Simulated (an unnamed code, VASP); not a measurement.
This is a calculation of Ni2SbTe for VASP 6.6.1.

File INCAR:

```
SYSTEM = Ni2SbTe
PREC = Accurate ; ENCUT = 520
EDIFF = 1E-6 ; ISMEAR = -1
SIGMA = 0.05 ; LREAL = .False.
LASPH = .True. ; NELM = 150
ALGO = Normal ; ISIF = 2
LWAVE = .False. ; LCHARG = .True.
ISPIN = 2 ; MAGMOM = 0 0 1.5 1.5
LORBIT = 11 ; NUPDOWN = 3.0
LMAXMIX = 4 ; GGA = PE
LELF = .True. ; LVHAR = .True.
NBANDS = 28
```

The input KPOINTS:

```
regular mesh
0
Gamma
  7 7 5
  0 0 0
```

Contents of POSCAR:

```
Ni2SbTe
1.0
    3.9656228857      0.0000000000      0.0000000000
   -1.9828114428      3.4343301608      0.0000000000
    0.0000000000      0.0000000000      5.2034824400
Te Sb Ni
1 1 2
Direct
    0.3333333333      0.6666666667      0.0000000000
    0.6666666667      0.3333333333      0.5000000000
    0.0000000000      0.0000000000      0.2531824000
    0.0000000000      0.0000000000      0.7468176000
```

Potentials or basis: VASP PAW PBE potentials, release 64 (Te, Sb, Ni).

Command:

```console
$ cat potpaw_PBE.64/Te/POTCAR potpaw_PBE.64/Sb/POTCAR potpaw_PBE.64/Ni/POTCAR > POTCAR
$ mpirun -np 1 vasp_std > vasp.out
```

Question: Set up the same calculation for the unnamed code. Potentials there: unnamed-code PAW.

Answer: As run (the cutoff follows the program's own potentials):

The input input.yaml:

```yaml
crystal:
  lattice:
    - [3.9656228857, 0.0, 0.0]
    - [-1.9828114428, 3.4343301608, 0.0]
    - [0.0, 0.0, 5.20348244]
  atoms:
    - { symbol: Te, position: [0.3333333333, 0.6666666667, 0.0] }
    - { symbol: Sb, position: [0.6666666667, 0.3333333333, 0.5] }
    - { symbol: Ni, position: [0.0, 0.0, 0.2531824], spin: 1.5 }
    - { symbol: Ni, position: [0.0, 0.0, 0.7468176], spin: 1.5 }
hamiltonian:
  xc: pbe
  pseudopotentials: { kind: paw }
magnetization:
  spin_polarized: true
  initial_magnetization: 3.0
  spin_locking: { lock_magnetization: hard }
kpoints:
  mp_grid: { grid: [7, 7, 5] }
scf:
  occupations: { method: fermi_dirac, width: 0.05 }
  lower_state_search: "off"
output:
  forces: true
  stress: true
  eigenvalues: true
```

Potentials or basis: unnamed-code PAW.

Run with:

```console
$ dft run input.yaml --threads 2 --pin off --max-ram 5632MiB --backend cpu --events-out ev --progress --plain --runs-dir out
```

Both were run:

|  | VASP | unnamed code | unnamed code less VASP |
| --- | --- | --- | --- |
| pressure (GPa) | 8.9 | 9.0 | +0.07 |
| traceless stress, the component that is largest in VASP (GPa) | -0.29 | -0.36 | -0.070 |
| rms of the force components (eV/Å) | 0.023 | 0.023 | -0.0001 |
| net moment per atom (μB) | 0.75 | 0.75 | 0.000 |
| size of the moment on the site where the two differ most (μB) | 0.33 | 0.28 | -0.049 |

Site moments also hang on the region over which each program counts them. Atom by atom the forces differ by 0.000 eV/Å (rms over components). With one functional, cell and mesh, what is left measures potentials, basis and numerics. VASP's potentials hold 31 valence electrons a cell and the unnamed code's 67, so a difference there can come from the potentials and not from the codes.

Spin-orbit coupling is off throughout.

Time and hardware:

|  | VASP | unnamed code |
| --- | --- | --- |
| wall time | not given | 8.1 s |
| run on | 1 core | 2 threads |
| processor | AMD EPYC 9R45 (Zen 5) | Arm Neoverse V2 |
| launch command | `mpirun -np 1 vasp_std > vasp.out` | `dft run input.yaml --threads 2 --pin off --max-ram 5632MiB --backend cpu --events-out ev --progress --plain --runs-dir out` |

Each run was timed once on a shared host, so it is rough. A run may also have computed things that aren't shown. The unnamed code was a development build.
